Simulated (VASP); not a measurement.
# Al2O3 (C2/c) in VASP: single point with PBE

Aim: the single point of Al2O3 with PBE.

Program: VASP 6.6.1. These are calculated values, not measurements. Logs are shortened: lines on timing, memory, paths and dates and some standing lists are left out, and cuts for length are marked.

## (1) The cell of the first run

The structure is monoclinic, space group C2/c (No. 15). The conventional cell has a = 8.330 Å, b = 4.809 Å, c = 5.123 Å, α = 90.00°, β = 121.38°, γ = 90.00°. Within 2.5 Å of Al (site symmetry 1) lie 6 O at 1.86 to 2.01 Å. Within 2.9 Å of O (site symmetry 2) lie 4 Al at 1.86 to 1.99 Å and 12 O at 2.55 to 2.90 Å. O (site symmetry 1) has 4 Al at 1.87 to 2.01 Å and 12 O at 2.55 to 2.90 Å within 2.9 Å.

## (2) Single point, PBE (strain +0.0250 x Voigt [0, 0, 0, 1, 0, 0])

File INCAR:

```
SYSTEM = Al2O3
PREC     = Accurate       ! precision mode
ENCUT    = 600            ! plane-wave cutoff, eV
EDIFF    = 1E-6           ! SCF threshold, eV
ISMEAR   = 0              ! smearing method
SIGMA    = 0.05           ! smearing width, eV
LREAL    = .False.        ! projectors in reciprocal space
LASPH    = .True.         ! aspherical terms in the spheres
NELM     = 120            ! most SCF steps
ALGO     = Normal         ! electronic algorithm
ISIF     = 2              ! what is computed and relaxed
LWAVE    = .False.        ! write WAVECAR
LCHARG   = .False.        ! write CHGCAR
GGA      = PE             ! functional
NBANDS   = 35             ! bands
GGA_COMPAT= .False.
```

File KPOINTS:

```
regular mesh
0
Gamma
  6 6 6
  0 0 0
```

File POSCAR:

```
Al2O3
1.0
    2.4043544273      1.4428357111      4.3918347593
   -2.4043544273      1.4428357111      4.3918347593
    0.0000000000     -2.7216283163      4.3397789590
Al O
4 6
Direct
    0.8521479317      0.8521479317      0.8521479317
    0.6478520683      0.6478520683      0.6478520683
    0.1478520683      0.1478520683      0.1478520683
    0.3521479317      0.3521479317      0.3521479317
    0.0561765926      0.4438234074      0.7500000000
    0.7500000000      0.0561765926      0.4438234074
    0.4438234074      0.7500000000      0.0561765926
    0.9438234074      0.5561765926      0.2500000000
    0.2500000000      0.9438234074      0.5561765926
    0.5561765926      0.2500000000      0.9438234074
```

Potentials or basis: VASP PAW PBE potentials, release 64 (Al, O).

Command:

```bash
cat potpaw_PBE.64/Al/POTCAR potpaw_PBE.64/O/POTCAR > POTCAR
mpirun -np 1 vasp_std > vasp.out
```

OUTCAR:

```text
SYSTEM = Al2O3
   PREC = Accurate
   ENCUT = 600
   EDIFF = 1E-6
   ISMEAR = 0
   LREAL = .False.
   LASPH = .True.
   NELM = 120
   ISIF = 2
   GGA = PE

 ion  position               nearest neighbor table
   1  0.852  0.852  0.852-   8 1.86  10 1.87   9 1.89   6 1.97   5 1.99   7 2.01   2 2.68   3 2.81
                             3 2.83   3 2.83   2 3.22   2 3.27   2 3.27
   2  0.648  0.648  0.648-   8 1.86   9 1.87  10 1.89   7 1.97   5 1.99   6 2.01   1 2.68   4 2.81
                             4 2.83   4 2.83   1 3.22   1 3.27   1 3.27
   3  0.148  0.148  0.148-   5 1.86   7 1.87   6 1.89   9 1.97   8 1.99  10 2.01   4 2.68   1 2.81
                             1 2.83   1 2.83   4 3.22   4 3.27   4 3.27
   4  0.352  0.352  0.352-   5 1.86   6 1.87   7 1.89  10 1.97   8 1.99   9 2.01   3 2.68   2 2.81
                             2 2.83   2 2.83   3 3.22   3 3.27   3 3.27
   5  0.056  0.444  0.750-   3 1.86   4 1.86   1 1.99   2 1.99
   6  0.750  0.056  0.444-   4 1.87   3 1.89   1 1.97   2 2.01
   7  0.444  0.750  0.056-   3 1.87   4 1.89   2 1.97   1 2.01
   8  0.944  0.556  0.250-   1 1.86   2 1.86   3 1.99   4 1.99
   9  0.250  0.944  0.556-   2 1.87   1 1.89   3 1.97   4 2.01
  10  0.556  0.250  0.944-   1 1.87   2 1.89   4 1.97   3 2.01

  LATTYP: Found a base centered monoclinic cell.
 ALAT       =     8.3295787269
 B/A-ratio  =     0.5773051690
 C/A-ratio  =     0.6149880462
 COS(beta)  =    -0.5206686488

  Lattice vectors:

 A1 = (   2.4043544273,   4.1644640274,   0.0520558003)
 A2 = (  -2.4043544273,   4.1644640274,   0.0520558003)
 A3 = (   0.0000000000,  -2.7216283163,   4.3397789590)

Analysis of symmetry for initial positions (statically):
=====================================================================
 Subroutine PRICEL returns:
 Original cell was already a primitive cell.

 Routine SETGRP: Setting up the symmetry group for a
 base centered monoclinic supercell.

 Subroutine GETGRP returns: Found  4 space group operations
 (whereof  2 operations were pure point group operations)
 out of a pool of  4 trial point group operations.

The static configuration has the point symmetry S_2 .
 The point group associated with its full space group is C_2h.

Analysis of symmetry for dynamics (positions and initial velocities):
=====================================================================
 Subroutine PRICEL returns:
 Original cell was already a primitive cell.

 Routine SETGRP: Setting up the symmetry group for a
 base centered monoclinic supercell.

 Subroutine GETGRP returns: Found  4 space group operations
 (whereof  2 operations were pure point group operations)
 out of a pool of  4 trial point group operations.

The dynamic configuration has the point symmetry S_2 .
 The point group associated with its full space group is C_2h.

 Subroutine INISYM returns: Found  4 space group operations
 (whereof  2 operations are pure point group operations),
 and found     1 'primitive' translations

----------------------------------------------------------------------------------------

                                     Primitive cell

  volume of cell :      87.5884

  direct lattice vectors                    reciprocal lattice vectors
     2.404354427  1.442835711  4.391834759     0.207956029  0.119129590  0.074710364
    -2.404354427  1.442835711  4.391834759    -0.207956029  0.119129590  0.074710364
     0.000000000 -2.721628316  4.339778959     0.000000000 -0.241117107  0.079213448

  length of vectors
     5.210653285  5.210653285  5.122591347     0.251036268  0.251036268  0.253795646

  position of ions in fractional coordinates (direct lattice)
     0.852147932  0.852147932  0.852147932
     0.647852068  0.647852068  0.647852068
     0.147852068  0.147852068  0.147852068
     0.352147932  0.352147932  0.352147932
     0.056176593  0.443823407  0.750000000
     0.750000000  0.056176593  0.443823407
     0.443823407  0.750000000  0.056176593
     0.943823407  0.556176593  0.250000000
     0.250000000  0.943823407  0.556176593
     0.556176593  0.250000000  0.943823407

  ion indices of the primitive-cell ions
   primitive index   ion index
                 1           1
                 2           2
                 3           3
                 4           4
                 5           5
                 6           6
                 7           7
                 8           8
                 9           9
                10          10

----------------------------------------------------------------------------------------

 KPOINTS: regular mesh

Automatic generation of k-mesh.
 Grid dimensions read from file:
 generate k-points for:    6    6    6

 Generating k-lattice:

  Cartesian coordinates                     Fractional coordinates (reciprocal lattice)
     0.034659338  0.019854932  0.012451727     0.166666667  0.000000000 -0.000000000
    -0.034659338  0.019854932  0.012451727     0.000000000  0.166666667 -0.000000000
     0.000000000 -0.040186185  0.013202241    -0.000000000 -0.000000000  0.166666667

  Length of vectors
     0.041839378  0.041839378  0.042299274

  Shift w.r.t. Gamma in fractional coordinates (k-lattice)
     0.000000000  0.000000000  0.000000000

 Subroutine IBZKPT returns following result:
 ===========================================

 Found     68 irreducible k-points:

 Following reciprocal coordinates:
            Coordinates               Weight
  0.000000  0.000000  0.000000      1.000000
  0.166667  0.000000  0.000000      4.000000
  0.333333  0.000000  0.000000      4.000000
  0.500000  0.000000  0.000000      2.000000
  0.166667  0.166667  0.000000      2.000000
  0.333333  0.166667  0.000000      4.000000
[... 16 lines left out ...]
 -0.333333  0.166667  0.166667      4.000000
 -0.166667  0.166667  0.166667      4.000000
 [... further k-points ...]
   k-points           NKPTS =     68   k-points in BZ     NKDIM =     68   number of bands    NBANDS=     35
   number of dos      NEDOS =    301   number of ions     NIONS =     10
   total plane-waves  NPLWV =  74088
   dimension x,y,z NGX =    42 NGY =   42 NGZ =   42
   dimension x,y,z NGXF=    84 NGYF=   84 NGZF=   84
   ions per type =               4   6
   NGX,Y,Z   is equivalent  to a cutoff of  13.40, 13.40, 13.63 a.u.
   NGXF,Y,Z  is equivalent  to a cutoff of  26.80, 26.80, 27.26 a.u.
 SYSTEM =  Al2O3
   PREC   = accura    normal or accurate (medium, high low for compatibility)
   ISTART =      0    job   : 0-new  1-cont  2-samecut
   ICHARG =      2    charge: 1-file 2-atom 10-const
   ISPIN  =      1    spin polarized calculation?
   LNONCOLLINEAR =      F non collinear calculations
   LSORBIT =      F    spin-orbit coupling
   LASPH  =      T    aspherical Exc in radial PAW
   ENCUT  =  600.0 eV  44.10 Ry    6.64 a.u.  10.41 10.41 10.23*2*pi/ulx,y,z
   NELM   =    120;   NELMIN=  2; NELMDL= -5     # of ELM steps
   EDIFF  = 0.1E-05   stopping-criterion for ELM
   LREAL  =      F    real-space projection
   EDIFFG = 0.1E-04   stopping-criterion for IOM
   NSW    =      0    number of steps for IOM
   IBRION =     -1    ionic relax: 0-MD 1-quasi-New 2-CG
   NFREE  =      0    steps in history (QN), initial steepest desc. (CG)
   ISIF   =      2    stress and relaxation
   ISYM   =      2    0-nonsym 1-usesym 2-fastsym
   POTIM  = 0.5000    time-step for ionic-motion
   TEBEG  =    0.0;   TEEND  =   0.0 temperature during run
   PSTRESS=    0.0 pullay stress
   NELECT =      48.0000    total number of electrons
   NUPDOWN=      -1.0000    fix difference up-down
   EMIN   =  10.00;   EMAX   =-10.00  energy-range for DOS
   EFERMI =   0.00;   METHOD = LEGACY
   ISMEAR =     0;   SIGMA  =   0.05  broadening in eV -4-tet -1-fermi 0-gaus
   EFERMI_NEDOS =   21; number of points for ismear=-14 and -15
   IALGO  =     38    algorithm
   IMIX   =      4    mixing-type and parameters
     AMIX     =   0.40;   BMIX     =  1.00
     AMIX_MAG =   1.60;   BMIX_MAG =  1.00
  volume/ion in A,a.u.               =       8.76        59.11
  Fermi-wavevector in a.u.,A,eV,Ry     =   1.339697  2.531659 24.419556  1.794787
  Thomas-Fermi vector in A             =   2.468068
   LORBIT       =      0    0 simple, 1 ext, 2 COOP (PROOUT), +10 PAW based schemes
   GGA     = PE    functional components
   LHFCALC =     F    Hartree Fock is set to
   AEXX    =    0.0000 exact exchange contribution
   IVDW    =     0    specifies the selected vdW correction
   LEPSILON=     F    determine dielectric tensor
   LRPA    =     F    only Hartree local field effects (RPA)
 non-spin polarized calculation
 Gauss-broadening in eV      SIGMA  =   0.05
  energy-cutoff  :      600.00
  volume of cell :       87.59
 maximum number of plane-waves:      2952
 NGX is ok and might be reduce to    42
   NGX = 21   NGY = 21   NGZ = 21

 number of electron      47.9999998 magnetization

 Free energy of the ion-electron system (eV)
  ---------------------------------------------------
  ext. energy  EPLUGINS =         0.00000000
  ---------------------------------------------------
  free energy    TOTEN  =       -74.80762995 eV

  energy without entropy =      -74.80762995  energy(sigma->0) =      -74.80762995

 E-fermi :   6.0878     XC(G=0): -11.5384

 val. band max:        5.8075262597   @ k =   0.0000   0.0000   0.0000
 cond. band min:      11.6434871780   @ k =   0.0000   0.0000   0.0000
 fundamental gap:      5.8359609183
 Fermi energy:         6.0877916798

 k-point     1 :       0.0000    0.0000    0.0000
  band No.  band energies     occupation
      1     -13.2171      2.00000
      2     -10.9980      2.00000
      3     -10.8078      2.00000
      4     -10.6538      2.00000
      5     -10.4337      2.00000
      6     -10.4130      2.00000
[... 27 lines left out ...]
     34      18.9359      0.00000
     35      19.9967      0.00000
[... 843 lines left out ...]
      5     -10.6803      2.00000
      6     -10.4535      2.00000
[... 27 lines left out ...]
     34      18.7698      0.00000
     35      19.3828      0.00000

 [... further k-points ...]

------------------------ aborting loop because EDIFF is reached ----------------------------------------

  FORCE on cell =-STRESS in cart. coord.  units (eV):
  Direction    XX          YY          ZZ          XY          YZ          ZX
  --------------------------------------------------------------------------------------
  -------------------------------------------------------------------------------------
  Total       -0.3024353     -0.0295503     -0.1486653      0.0000000     -1.9798113      0.0000000
  in kB       -5.5321837     -0.5405373     -2.7194043      0.0000000    -36.2149537      0.0000000
  external PRESSURE =      -2.9307084 kB  Pullay stress =       0.0000000 kB

 VOLUME and BASIS-vectors are now :
 -----------------------------------------------------------------------------
  energy-cutoff  :      600.00
  volume of cell :       87.59
      direct lattice vectors                 reciprocal lattice vectors
     2.404354427  1.442835711  4.391834759     0.207956029  0.119129590  0.074710364
    -2.404354427  1.442835711  4.391834759    -0.207956029  0.119129590  0.074710364
     0.000000000 -2.721628316  4.339778959     0.000000000 -0.241117107  0.079213448

 POSITION                                       TOTAL-FORCE (eV/Angst)
 -----------------------------------------------------------------------------------
      0.00000      0.13979     11.18312        -0.033382      0.144683      0.004452
      0.00000      0.10628      8.50205        -0.033382     -0.144683     -0.004452
      0.00000      0.02425      1.94033         0.033382     -0.144683     -0.004452
      0.00000      0.05777      4.62140         0.033382      0.144683      0.004452
     -0.93204     -1.31980      5.45075        -0.055666      0.000000      0.000000
      1.66820     -0.04474      5.46669         0.043975      0.055383      0.049791
     -0.73616      1.56960      5.48687         0.043975     -0.055383     -0.049791
      0.93204      1.48385      7.67270         0.055666      0.000000      0.000000
     -1.66820      0.20879      7.65676        -0.043975     -0.055383     -0.049791
      0.73616     -1.40556      7.63658        -0.043975      0.055383      0.049791
 -----------------------------------------------------------------------------------
    total drift:                                0.000000     -0.000000      0.000000

  FREE ENERGIE OF THE ION-ELECTRON SYSTEM (eV)
  ---------------------------------------------------
  free  energy   TOTEN  =       -74.8076299497 eV

  energy  without entropy=      -74.8076299497  energy(sigma->0) =      -74.80762995
```

Wall time 8.1 min (1 thread of Oxide Virtual Turin-like, shared host); peak memory 0.33 GiB.

What came out:

* Free energy: -74.8076 eV
* Pressure: -0.3 GPa
* Largest force: 0.149 eV/Å
* Band gap on the k mesh: 5.84 eV

Forces in eV/Å, atoms in the order of the input:
```
Al  -0.033  0.145  0.004
Al  -0.033 -0.145 -0.004
Al   0.033 -0.145 -0.004
Al   0.033  0.145  0.004
O   -0.056  0.000  0.000
O    0.044  0.055  0.050
O    0.044 -0.055 -0.050
O    0.056  0.000  0.000
O   -0.044 -0.055 -0.050
O   -0.044  0.055  0.050
```

Levels at points of the mesh, in eV from the valence-band top:
```
           k point  band 21  band 22  band 23  band 24  band 25  band 26  band 27  band 28
(0.00, 0.00, 0.00)    -0.38    -0.05    -0.04     0.00     5.84     8.90    10.35    11.05
(0.50, 0.00, 0.00)    -0.95    -0.81    -0.24    -0.21     9.09     9.18     9.30     9.39
(0.50, 0.50, 0.00)    -1.01    -0.89    -0.63    -0.19     9.44     9.50     9.63    10.11
(0.00, 0.00, 0.50)    -0.83    -0.83    -0.30    -0.30     9.09     9.09     9.33     9.33
(0.50, 0.00, 0.50)    -0.96    -0.87    -0.73    -0.26     9.29     9.46     9.60    10.12
(0.50, 0.50, 0.50)    -0.41    -0.41    -0.31    -0.31     8.34     8.34    10.84    10.84
```

Caveat: the cell differs from its parent crystal (strain +0.0250 x Voigt [0, 0, 0, 1, 0, 0]).
